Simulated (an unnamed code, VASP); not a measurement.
# One calculation of Ni2SbTe, two programs

```
Te Sb Ni
1.0
     3.96562    0.00000    0.00000
    -1.98281    3.43433    0.00000
     0.00000    0.00000    5.20348
Te Sb Ni
1 1 2
Direct
  0.33333 0.66667 0.00000
  0.66667 0.33333 0.50000
  0.00000 0.00000 0.25318
  0.00000 0.00000 0.74682
```

Alike in both runs: task single point; functional PBE; k mesh 7 × 7 × 5; occupations fermi-dirac, width 0.05 eV; collinear spin; fixed moment 4 μB.

|  | VASP | unnamed code |
| --- | --- | --- |
| version | VASP 6.6.1 | unnamed code |
| potentials or method | VASP PAW PBE potentials, release 64 (Te, Sb, Ni) | unnamed-code PAW |
| plane-wave cutoff (eV) | 520 | 420 |
| valence electrons in the cell | 31 | 67 |

VASP gave:

```
pressure (GPa)                                                : 13.2
traceless stress, the component that is largest in VASP (GPa) : -0.28
net moment per atom (μB)                                      : 1.00
size of the moment on the site where the two differ most (μB) : 0.46
```

**Question.** Estimate the unnamed code's values.

**Answer.** Pressure (GPa): 13.3; traceless stress, the component that is largest in VASP (GPa): -0.40; net moment per atom (μB): 1.00; size of the moment on the site where the two differ most (μB): 0.39.

Site moments also hang on the region over which each program counts them. The functional is the same, so the differences come from potentials, cutoffs and numerics. VASP's potentials hold 31 valence electrons a cell and the unnamed code's 67, so a difference there can come from the potentials and not from the codes.

Neither program's run includes spin-orbit coupling.

Run times:

- unnamed code: 9.8 s of wall time on 2 threads of an Arm Neoverse V2, started by `dft run input.yaml --threads 2 --pin off --max-ram 5632MiB --backend cpu --events-out ev --progress --plain --runs-dir out`.

Each time is that of a single run on a shared host, so it is rough. A run may also have computed things that aren't shown. The unnamed code was a development build.
